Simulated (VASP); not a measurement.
# SrCl2 (P1) in VASP: further runs

SrCl2 is run at these levels: PBE; tasks: single point.

All numbers are computed with VASP 6.6.1; they aren't measurements. Logs are shortened: lines on timing, memory, paths and dates and some standing lists are left out, and cuts for length are marked.

**1. The cell of the first run**

The typed cell holds 18 atoms: a = 8.566 Å, b = 8.566 Å, c = 8.566 Å, α = 80.41°, β = 70.53°, γ = 60.00°.

**2. Single point, PBE**

Input file INCAR:

```
SYSTEM = SrCl2
  ALGO = Normal
  EDIFF = 1E-6
  ENCUT = 520
  GGA = PE
  ISIF = 2
  ISMEAR = -1
  LASPH = .True.
  LCHARG = .True.
  LELF = .True.
  LREAL = Auto
  LVHAR = .True.
  LWAVE = .False.
  NBANDS = 87
  NELM = 100
  PREC = Accurate
  SIGMA = 0.0388
```

Input file KPOINTS:

```
Automatic mesh
0
Gamma
  2 2 1
  0.5 0.5 0
```

Input file POSCAR:

```
SrCl2
1.0
    6.9941596386      3.4970798193     -3.4970798193
    3.4970798193      6.9941596386      3.4970798193
    6.9941596386     -3.4970798193      3.4970798193
Sr Cl
6 12
Direct
    0.4852452392      0.0037023271      0.5072638006
    0.8138543148      0.3396856982      0.5107883126
   -0.0015170038      0.0147590760     -0.0158008261
    0.3426765984      0.3396733069      0.0096365401
    0.6842294258      0.6427573241     -0.0040824776
    0.1711233699      0.6785882668      0.4896361646
    0.4321281597      0.3627805862      0.6484470236
    0.8179086260      0.6744956140      0.6190913167
    0.9587842829      0.3246147430      0.1263063821
    0.3095014429      0.6541483518      0.1085815222
    0.6071060312     -0.0214178697      0.1437065426
    0.1190152751      1.0044571037      0.6205689782
    0.3969016499      0.9594307746      0.8582225471
    0.7134891001      0.3238628776      0.8669204470
    0.8879504216     -0.0004792570      0.3579253448
    0.1995969121      0.3240787720      0.3827487702
    0.5412136738      0.6569039843      0.3875612854
    0.0272501167      0.6897527246      0.8862438549
```

Potentials or basis: VASP PAW PBE potentials, release 64 (Sr_sv, Cl).

On the command line:

```console
cat potpaw_PBE.64/Sr_sv/POTCAR potpaw_PBE.64/Cl/POTCAR > POTCAR
mpirun -np 1 vasp_std > vasp.out
```

OUTCAR:

```text
SYSTEM = SrCl2
   EDIFF = 1E-6
   ENCUT = 520
   GGA = PE
   ISIF = 2
   ISMEAR = -1
   LASPH = .True.
   LREAL = Auto
   NELM = 100
   PREC = Accurate

 ion  position               nearest neighbor table
   1  0.485  0.004  0.507-  13 2.85  11 2.94  16 2.95  12 2.96  17 3.06   8 3.14  15 3.24   7 3.26
                             3 4.74   6 4.79   4 4.88   2 4.93   2 4.94   2 4.97   6 5.01   5 5.02
   2  0.814  0.340  0.511-  17 2.88  14 2.88   7 3.00  12 3.03  16 3.05  15 3.08   9 3.11   8 3.18
                             3 4.78   5 4.78   4 4.80   6 4.82   5 4.90   6 4.91   1 4.93   1 4.94
   3  0.998  0.015  0.984-  14 2.87  18 2.91   9 2.92  12 2.94  15 3.02  13 3.02  10 3.22  11 3.32
                             5 4.66   1 4.74   2 4.78   4 4.81   6 4.90   6 5.01   4 5.01   4 5.03
   4  0.343  0.340  0.010-  10 2.81   7 2.93  14 2.94  16 3.02  11 3.09   9 3.17  18 3.19  13 3.46
                             5 4.75   2 4.80   3 4.81   6 4.81   1 4.88   5 4.93   3 5.01   3 5.03
   5  0.684  0.643  0.996-   9 2.92  14 2.98  18 2.98  10 2.98  13 3.00  11 3.01   8 3.06  17 3.17
                             3 4.66   4 4.75   2 4.78   2 4.90   6 4.90   4 4.93   6 5.01   1 5.02
   6  0.171  0.679  0.490-   8 2.87  17 2.91  12 2.95  15 2.97   7 2.99  10 3.08  16 3.19  18 3.20
                             1 4.79   4 4.81   2 4.82   5 4.90   3 4.90   2 4.91   5 5.01   3 5.01
   7  0.432  0.363  0.648-   4 2.93   6 2.99   2 3.00   1 3.26
   8  0.818  0.674  0.619-   6 2.87   5 3.06   1 3.14   2 3.18
   9  0.959  0.325  0.126-   5 2.92   3 2.92   2 3.11   4 3.17
  10  0.310  0.654  0.109-   4 2.81   5 2.98   6 3.08   3 3.22
  11  0.607  0.979  0.144-   1 2.94   5 3.01   4 3.09   3 3.32
  12  0.119  0.004  0.621-   3 2.94   6 2.95   1 2.96   2 3.03
  13  0.397  0.959  0.858-   1 2.85   5 3.00   3 3.02   4 3.46
  14  0.713  0.324  0.867-   3 2.87   2 2.88   4 2.94   5 2.98
  15  0.888  1.000  0.358-   6 2.97   3 3.02   2 3.08   1 3.24
  16  0.200  0.324  0.383-   1 2.95   4 3.02   2 3.05   6 3.19
  17  0.541  0.657  0.388-   2 2.88   6 2.91   1 3.06   5 3.17
  18  0.027  0.690  0.886-   3 2.91   5 2.98   4 3.19   6 3.20

  LATTYP: Found a base centered monoclinic cell.
 ALAT       =     8.5660611471
 B/A-ratio  =     1.7320508076
 C/A-ratio  =     1.0000000000
 COS(beta)  =    -0.3333333333

  Lattice vectors:

 A1 = (  -3.4970798193,   3.4970798193,   6.9941596386)
 A2 = (  -3.4970798193,  -6.9941596386,  -3.4970798193)
 A3 = (   6.9941596386,  -3.4970798193,   3.4970798193)

Analysis of symmetry for initial positions (statically):
=====================================================================
 Subroutine PRICEL returns:
 Original cell was already a primitive cell.

 Routine SETGRP: Setting up the symmetry group for a
 base centered monoclinic supercell.

 Subroutine GETGRP returns: Found  1 space group operations
 (whereof  1 operations were pure point group operations)
 out of a pool of  4 trial point group operations.

The static configuration has the point symmetry C_1 .

Analysis of symmetry for dynamics (positions and initial velocities):
=====================================================================
 Subroutine PRICEL returns:
 Original cell was already a primitive cell.

 Routine SETGRP: Setting up the symmetry group for a
 base centered monoclinic supercell.

 Subroutine GETGRP returns: Found  1 space group operations
 (whereof  1 operations were pure point group operations)
 out of a pool of  4 trial point group operations.

The dynamic configuration has the point symmetry C_1 .

 Subroutine INISYM returns: Found  1 space group operations
 (whereof  1 operations are pure point group operations),
 and found     1 'primitive' translations

----------------------------------------------------------------------------------------

                                     Primitive cell

  volume of cell :     513.2133

  direct lattice vectors                    reciprocal lattice vectors
     6.994159639  3.497079819 -3.497079819     0.071488217  0.023829406 -0.119147028
     3.497079819  6.994159639  3.497079819     0.000000000  0.095317622  0.095317622
     6.994159639 -3.497079819  3.497079819     0.071488217 -0.071488217  0.071488217

  length of vectors
     8.566061147  8.566061147  8.566061147     0.140976665  0.134799474  0.123821223

  position of ions in fractional coordinates (direct lattice)
     0.485245239  0.003702327  0.507263801
     0.813854315  0.339685698  0.510788313
     0.998482996  0.014759076  0.984199174
     0.342676598  0.339673307  0.009636540
     0.684229426  0.642757324  0.995917522
     0.171123370  0.678588267  0.489636165
[... 10 lines left out ...]
     0.541213674  0.656903984  0.387561285
     0.027250117  0.689752725  0.886243855

  ion indices of the primitive-cell ions
   primitive index   ion index
                 1           1
                 2           2
                 3           3
                 4           4
                 5           5
                 6           6
[... 10 lines left out ...]
                17          17
                18          18

----------------------------------------------------------------------------------------

 KPOINTS: Automatic mesh

Automatic generation of k-mesh.
 Grid dimensions read from file:
 generate k-points for:    2    2    1

 Generating k-lattice:

  Cartesian coordinates                     Fractional coordinates (reciprocal lattice)
     0.035744108  0.011914703 -0.059573514     0.500000000 -0.000000000  0.000000000
     0.000000000  0.047658811  0.047658811     0.000000000  0.500000000  0.000000000
     0.071488217 -0.071488217  0.071488217     0.000000000  0.000000000  1.000000000

  Length of vectors
     0.070488332  0.067399737  0.123821223

  Shift w.r.t. Gamma in fractional coordinates (k-lattice)
     0.500000000  0.500000000  0.000000000

 Subroutine IBZKPT returns following result:
 ===========================================

 Found      4 irreducible k-points:

 Following reciprocal coordinates:
            Coordinates               Weight
  0.250000  0.250000 -0.000000      2.000000
 -0.250000  0.000000  0.000000      2.000000
 -0.250000  0.250000  0.000000      2.000000
  0.250000  0.500000 -0.000000      2.000000
   k-points           NKPTS =      4   k-points in BZ     NKDIM =      4   number of bands    NBANDS=     87
   number of dos      NEDOS =    301   number of ions     NIONS =     18
   total plane-waves  NPLWV = 262144
   dimension x,y,z NGX =    64 NGY =   64 NGZ =   64
   dimension x,y,z NGXF=   128 NGYF=  128 NGZF=  128
   ions per type =               6  12
   NGX,Y,Z   is equivalent  to a cutoff of  12.42, 12.42, 12.42 a.u.
   NGXF,Y,Z  is equivalent  to a cutoff of  24.84, 24.84, 24.84 a.u.
 SYSTEM =  SrCl2
   PREC   = accura    normal or accurate (medium, high low for compatibility)
   ISTART =      0    job   : 0-new  1-cont  2-samecut
   ICHARG =      2    charge: 1-file 2-atom 10-const
   ISPIN  =      1    spin polarized calculation?
   LNONCOLLINEAR =      F non collinear calculations
   LSORBIT =      F    spin-orbit coupling
   LASPH  =      T    aspherical Exc in radial PAW
   ENCUT  =  520.0 eV  38.22 Ry    6.18 a.u.  15.93 15.93 15.93*2*pi/ulx,y,z
   NELM   =    100;   NELMIN=  2; NELMDL= -5     # of ELM steps
   EDIFF  = 0.1E-05   stopping-criterion for ELM
   LREAL  =      T    real-space projection
   EDIFFG = 0.1E-04   stopping-criterion for IOM
   NSW    =      0    number of steps for IOM
   IBRION =     -1    ionic relax: 0-MD 1-quasi-New 2-CG
   NFREE  =      0    steps in history (QN), initial steepest desc. (CG)
   ISIF   =      2    stress and relaxation
   ISYM   =      2    0-nonsym 1-usesym 2-fastsym
   POTIM  = 0.5000    time-step for ionic-motion
   TEBEG  =    0.0;   TEEND  =   0.0 temperature during run
   PSTRESS=    0.0 pullay stress
   NELECT =     144.0000    total number of electrons
   NUPDOWN=      -1.0000    fix difference up-down
   EMIN   =  10.00;   EMAX   =-10.00  energy-range for DOS
   EFERMI =   0.00;   METHOD = LEGACY
   ISMEAR =    -1;   SIGMA  =   0.04  broadening in eV -4-tet -1-fermi 0-gaus
   EFERMI_NEDOS =   21; number of points for ismear=-14 and -15
   IALGO  =     38    algorithm
   IMIX   =      4    mixing-type and parameters
     AMIX     =   0.40;   BMIX     =  1.00
     AMIX_MAG =   1.60;   BMIX_MAG =  1.00
  volume/ion in A,a.u.               =      28.51       192.41
  Fermi-wavevector in a.u.,A,eV,Ry     =   1.071757  2.025327 15.628513  1.148663
  Thomas-Fermi vector in A             =   2.207507
   LORBIT       =      0    0 simple, 1 ext, 2 COOP (PROOUT), +10 PAW based schemes
   GGA     = PE    functional components
   LHFCALC =     F    Hartree Fock is set to
   AEXX    =    0.0000 exact exchange contribution
   IVDW    =     0    specifies the selected vdW correction
   LEPSILON=     F    determine dielectric tensor
   LRPA    =     F    only Hartree local field effects (RPA)
 non-spin polarized calculation
  energy-cutoff  :      520.00
  volume of cell :      513.21
 maximum number of plane-waves:     13821
   NGX = 31   NGY = 31   NGZ = 31

 number of electron     144.0000003 magnetization

 Free energy of the ion-electron system (eV)
  ---------------------------------------------------
  ext. energy  EPLUGINS =         0.00000000
  ---------------------------------------------------
  free energy    TOTEN  =       -75.98150157 eV

  energy without entropy =      -75.98150157  energy(sigma->0) =      -75.98150157

 E-fermi :   1.1107     XC(G=0):  -8.2433

 val. band max:        0.1478153804   @ k =   0.2500   0.5000  -0.0000
 cond. band min:       5.7178277881   @ k =  -0.2500   0.0000   0.0000
 fundamental gap:      5.5700124078
 Fermi energy:         1.1106898935

 k-point     1 :       0.2500    0.2500   -0.0000
  band No.  band energies     occupation
      1     -32.9286      2.00000
      2     -32.8654      2.00000
      3     -32.7895      2.00000
      4     -32.7527      2.00000
      5     -32.7272      2.00000
      6     -32.6882      2.00000
[... 337 lines left out ...]
     83       6.9808      0.00000
     84       7.0432      0.00000
 [bands above 84 left out]

------------------------ aborting loop because EDIFF is reached ----------------------------------------

  FORCE on cell =-STRESS in cart. coord.  units (eV):
  Direction    XX          YY          ZZ          XY          YZ          ZX
  --------------------------------------------------------------------------------------
  -------------------------------------------------------------------------------------
  Total        4.2886883      4.9668203      4.8418641     -0.5178374     -0.4587321     -0.2097877
  in kB       13.3886623     15.5056918     15.1155966     -1.6166133     -1.4320949     -0.6549266
  external PRESSURE =      14.6699835 kB  Pullay stress =       0.0000000 kB

 VOLUME and BASIS-vectors are now :
 -----------------------------------------------------------------------------
  energy-cutoff  :      520.00
  volume of cell :      513.21
      direct lattice vectors                 reciprocal lattice vectors
     6.994159639  3.497079819 -3.497079819     0.071488217  0.023829406 -0.119147028
     3.497079819  6.994159639  3.497079819     0.000000000  0.095317622  0.095317622
     6.994159639 -3.497079819  3.497079819     0.071488217 -0.071488217  0.071488217

 POSITION                                       TOTAL-FORCE (eV/Angst)
 -----------------------------------------------------------------------------------
      6.95471     -0.05111      0.08995         0.140382      0.204622     -0.321929
     10.45267      3.43566      0.12806        -0.021149      0.248387     -0.443324
     13.91881      0.15318      0.00166         0.285601     -0.556780     -0.237898
      3.65200      3.54040      0.02320        -0.423523     -0.567096      0.068515
     13.99899      3.40555      3.33777         0.122328      0.398508      0.259877
      6.99454      3.63229      3.48694        -0.114948     -0.212382      0.020903
[... 10 lines left out ...]
      8.79325      5.13183      1.75991        -0.014365      0.205101     -0.057807
      8.80124      1.82027      5.41609        -0.002610     -0.201400     -0.199265
 -----------------------------------------------------------------------------------
    total drift:                                0.001649      0.003915      0.001083

  FREE ENERGIE OF THE ION-ELECTRON SYSTEM (eV)
  ---------------------------------------------------
  free  energy   TOTEN  =       -75.9815015698 eV

  energy  without entropy=      -75.9815015698  energy(sigma->0) =      -75.98150157
```

It took 2.6 min on 1 thread of AMD EPYC 9R45 (Zen 5), shared host; peak memory 0.57 GiB.

What came out:

| Quantity | Value |
| --- | --- |
| Free energy | -75.9815 eV |
| Pressure | 1.5 GPa |
| Largest force | 0.711 eV/Å |
| Band gap on the k mesh | 5.57 eV (least direct gap 5.62 eV) |

Forces on the atoms (eV/Å):
```
Sr   0.140  0.205 -0.322
Sr  -0.021  0.248 -0.443
Sr   0.286 -0.557 -0.238
Sr  -0.424 -0.567  0.069
Sr   0.122  0.399  0.260
Sr  -0.115 -0.212  0.021
Cl  -0.236 -0.268 -0.458
Cl  -0.389 -0.397  0.078
Cl   0.141  0.329 -0.132
Cl   0.351 -0.090  0.323
Cl  -0.029  0.562  0.025
Cl  -0.039  0.050 -0.030
Cl   0.116  0.125  0.544
Cl   0.133 -0.067  0.156
Cl  -0.120 -0.098  0.357
Cl   0.100  0.335  0.047
Cl  -0.014  0.205 -0.058
Cl  -0.003 -0.201 -0.199
```

Levels at points of the mesh, in eV from the valence-band top:
| k point | band 70 | band 71 | band 72 | band 73 | band 74 | band 75 |
| --- | --- | --- | --- | --- | --- | --- |
| (0.25, 0.25, 0.00) | -0.21 | -0.15 | -0.06 | 5.59 | 5.90 | 6.02 |

Caveat: the k points lie up to 0.77 Å⁻¹ apart; the atoms stand as in a frame of molecular dynamics; a shifted mesh leaves out Γ, where band edges can lie.

(Part 1 of 2 ends here.)
